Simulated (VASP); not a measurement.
Crystal: Rh.

```
CELL_PARAMETERS angstrom
4.48953 0.00000 0.00000
-2.24477 3.88805 0.00000
0.00000 0.00000 2.75228
ATOMIC_POSITIONS crystal
Rh 0.00000 0.00000 0.00000
Rh 0.33333 0.66667 0.50000
Rh 0.66667 0.33333 0.50000
```

This isn't the form of Rh at room conditions, which is fcc.

* Program: VASP 6.6.1
* Task: relaxation of cell and atoms
* Functional: PBE
* Potentials or basis: VASP PAW PBE potentials, release 64 (Rh_pv)
* Cutoff: 600 eV
* k mesh: 6 × 6 × 6
* Occupations: gaussian, width 0.1 eV
* Spin: no spin polarisation

At the start: pressure -18.9 GPa; volume 16.01 Å³/atom.

How do energy, volume and symmetry change on relaxing?

Over 6 steps the energy falls by 104.3 meV/atom and the volume is 14.46 Å³/atom (-9.7 %); space group P6/mmm (No. 191, to 0.1 Å) before and after.

The path:
```tsv
step	energy change (eV)	largest force (eV/Å)	pressure (GPa)	volume (Å³)
1	0.0000	0.0000	-18.93	48.04
2	1.0695	0.0000	72.15	36.04
3	-0.3114	0.0000	-1.38	43.62
4	-0.3125	0.0000	-0.32	43.43
5	-0.3126	0.0000	0.15	43.34
6	-0.3130	0.0000	0.12	43.37
```

Final structure:
```xyz
3
Lattice="4.3193 0.0000 0.0000 -2.1597 3.7406 0.0000 0.0000 0.0000 2.6840" Properties=species:S:1:pos:R:3 pbc="T T T"
Rh    4.3193    0.0000    0.0000
Rh    0.0000    2.4938    1.3420
Rh    2.1597    1.2469    1.3420
```

Caveat: the k points lie up to 0.39 Å⁻¹ apart in the final cell, too coarse for converged energies and pressures of a metal.

The PBE cell relaxation behind this (3 atoms in its input) needed 62 s on one MPI rank of Intel Xeon 6975P-C (Granite Rapids). Launch command: `mpirun -np 1 vasp_std > vasp.out`. The host was shared with other jobs.
